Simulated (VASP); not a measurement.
**HfW: single point with PBE**

HfW:

```xyz
2
Lattice="0.0000 3.0733 3.0733 3.0733 0.0000 3.0733 3.0733 3.0733 0.0000" Properties=species:S:1:pos:R:3 pbc="T T T"
Hf    4.6099    4.6099    4.6099
W     0.0000    0.0000    0.0000
```

```yaml
Program: VASP 6.6.1
Task: single point
Functional: PBE
Potentials_or_basis: VASP PAW PBE potentials, release 64 (Hf_pv, W_sv)
Cutoff: 520 eV
k_mesh: 6 × 6 × 6
Occupations: gaussian, width 0.1 eV
Spin: no spin polarisation
```

- Pressure: -0.3 GPa
- Band gap on the k mesh: zero (bands 12 and 13 overlap by 0.38 eV)

Levels at points of the mesh, in eV from the Fermi level:
| k point | band 8 | band 9 | band 10 | band 11 | band 12 | band 13 | band 14 | band 15 | band 16 | band 17 |
| --- | --- | --- | --- | --- | --- | --- | --- | --- | --- | --- |
| (0.00, 0.00, 0.00) | -5.36 | -0.84 | -0.84 | -0.24 | -0.24 | -0.24 | 2.27 | 2.27 | 2.27 | 6.02 |
| (0.50, 0.00, 0.00) | -2.99 | -1.00 | -0.73 | -0.73 | -0.27 | -0.27 | -0.06 | 3.30 | 3.30 | 5.09 |
| (0.50, 0.50, 0.00) | -1.75 | -1.74 | -1.09 | -0.75 | -0.18 | -0.18 | 1.01 | 2.99 | 4.32 | 4.32 |

Run time: 53 s on 1 thread of Intel Xeon 8259CL, with other jobs on the host, peak memory 0.15 GiB.

Caveat: spin-orbit coupling is left out, which moves the levels of the heavy elements.
